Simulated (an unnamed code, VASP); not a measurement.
## MgF2 in VASP and in the unnamed code

File INCAR:

```
SYSTEM = MgF2
ALGO = Normal
EDIFF = 1E-7
EDIFFG = -0.01
ENCUT = 840
GGA = PE
GGA_COMPAT = .False.
IBRION = 2
ISIF = 3
ISMEAR = 0
LASPH = .True.
LCHARG = .False.
LREAL = .False.
LWAVE = .False.
NELM = 120
NELMIN = 4
NSW = 80
PREC = Accurate
SIGMA = 0.05
```

File KPOINTS:

```
k-points
0
Gamma
  6 6 10
  0 0 0
```

Contents of POSCAR:

```
MgF2
1.0
    4.6366532689      0.0000000000      0.0000000000
    0.0000000000      4.6366532689      0.0000000000
    0.0000000000      0.0000000000      3.0259196749
Mg F
2 4
Direct
    0.0000000000      0.0000000000      0.0000000000
    0.5000000000      0.5000000000      0.5000000000
    0.3028000000      0.3028000000      0.0000000000
    0.1972000000      0.8028000000      0.5000000000
    0.6972000000      0.6972000000      0.0000000000
    0.8028000000      0.1972000000      0.5000000000
```

Input for the unnamed code:

```yaml
crystal:
  lattice:
    - [4.6366532689, 0.0, 0.0]
    - [0.0, 4.6366532689, 0.0]
    - [0.0, 0.0, 3.0259196749]
  atoms:
    - { symbol: Mg, position: [0.0, 0.0, 0.0] }
    - { symbol: Mg, position: [0.5, 0.5, 0.5] }
    - { symbol: F, position: [0.3028, 0.3028, 0.0] }
    - { symbol: F, position: [0.1972, 0.8028, 0.5] }
    - { symbol: F, position: [0.6972, 0.6972, 0.0] }
    - { symbol: F, position: [0.8028, 0.1972, 0.5] }
basis:
  ecutwfc: 420
  ecutrho_ratio: 4
kpoints:
  mp_grid: { grid: [6, 6, 10] }
hamiltonian:
  xc: pbe
scf:
  occupations: { method: gaussian, width: 0.05 }
output:
  forces: true
  stress: true
  eigenvalues: true
relax:
  f_tol: 0.01
  max_steps: 60
  cell: { stress_tol: 0.04 }
```

Alike in both runs: task relaxation of cell and atoms; functional PBE; k mesh 6 × 6 × 10; occupations gaussian, width 0.05 eV; no spin polarisation.

|  | VASP | unnamed code |
| --- | --- | --- |
| version | VASP 6.6.1 | unnamed code |
| potentials or method | VASP PAW PBE potentials, release 64 (Mg_sv, F) | scalar-relativistic, plane waves, PAW |
| plane-wave cutoff (eV) | 840 | 420 |
| valence electrons in the cell | 48 | 48 |

The unnamed code gave:

| Property | Result |
| --- | --- |
| gap on the k mesh at the Fermi level, each at its own relaxed structure (eV) | 6.84 |
| relaxed volume (Å³/atom) | 11.38 |
| relaxed length of the cell vector where the two differ most in proportion (Å) | 4.698 |

Task: Which values does VASP return?

Result: gap on the k mesh at the Fermi level, each at its own relaxed structure (eV): 6.82; relaxed volume (Å³/atom): 11.37; relaxed length of the cell vector where the two differ most in proportion (Å): 4.696.

Cost of the runs:

- unnamed code: 10 s of wall time on 4 threads of an Arm Neoverse V2, started by `dft run input.yaml --threads 4 --pin off --max-ram 7168MiB --backend cpu --events-out ev --progress --plain --runs-dir out`.

Each run was timed once on a shared host, so it is rough. The unnamed code's time covers its whole relaxation, of 8 steps. The unnamed code was a development build. These times show the scale of the cost.
